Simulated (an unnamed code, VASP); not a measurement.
## Hf2N in VASP and in the unnamed code

```xyz
6
Lattice="5.3694 0.0676 -0.0101 0.0676 5.3410 -0.0219 -0.0062 -0.0134 3.2797" Properties=species:S:1:pos:R:3 pbc="T T T"
Hf    1.6597    1.7058   -0.0025
Hf    3.8867    3.8124   -0.0449
Hf    4.2606    1.1614    1.5765
Hf    1.1553    4.2932    1.6266
N     0.0143    0.0266   -0.0571
N     2.7255    2.7113    1.6933
```

Change from the starting cell: kmesh displaced: [1, 1, 1] Gamma-centred.

Alike in both runs: task single point; functional r2SCAN; k mesh 1 × 1 × 1; occupations gaussian, width 0.1 eV; no spin polarisation.

|  | VASP | unnamed code |
| --- | --- | --- |
| version | VASP 6.6.1 | unnamed code |
| potentials or method | VASP PAW PBE potentials, release 64 (Hf_pv, N), cutoff 520 eV | scalar-relativistic, plane waves, PAW |
| valence electrons in the cell | 50 | 114 |

|  | VASP | unnamed code | unnamed code less VASP |
| --- | --- | --- | --- |
| gap on the k mesh at the Fermi level (eV) | 0.18 | 0.18 | 0.000 |
| least direct gap on the mesh (eV) | 0.18 | 0.18 | 0.000 |
| pressure (GPa) | 6.5 | 7.2 | +0.77 |
| traceless stress, the component that is largest in VASP (GPa) | 19.92 | 20.09 | +0.172 |
| rms of the force components (eV/Å) | 1.154 | 1.154 | +0.0006 |

VASP's potentials were made for PBE, not for r2SCAN. Atom by atom the forces differ by 0.030 eV/Å (rms over components). The functional is the same, so the differences come from potentials, cutoffs and numerics. VASP's potentials hold 50 valence electrons a cell and the unnamed code's 114, so a difference there can come from the potentials and not from the codes.

The k mesh is coarse, so the values compare programs but aren't converged. Neither program's run includes spin-orbit coupling.

Run times:

|  | VASP | unnamed code |
| --- | --- | --- |
| wall time | not given | 14 s |
| run on | 1 core | 1 thread |
| processor | AMD EPYC 9R45 (Zen 5) | Intel Xeon at 2.5 GHz (Skylake/Cascade Lake) |
| launch command | `mpirun -np 1 vasp_gam > vasp.out` | `dft run input.yaml --threads 1 --pin off --max-ram 2560MiB --backend cpu --events-out ev --progress --plain --runs-dir out` |

Each time is that of a single run on a host shared with other jobs, which can slow it. A run may also have computed things that aren't shown. The unnamed code was a development build.
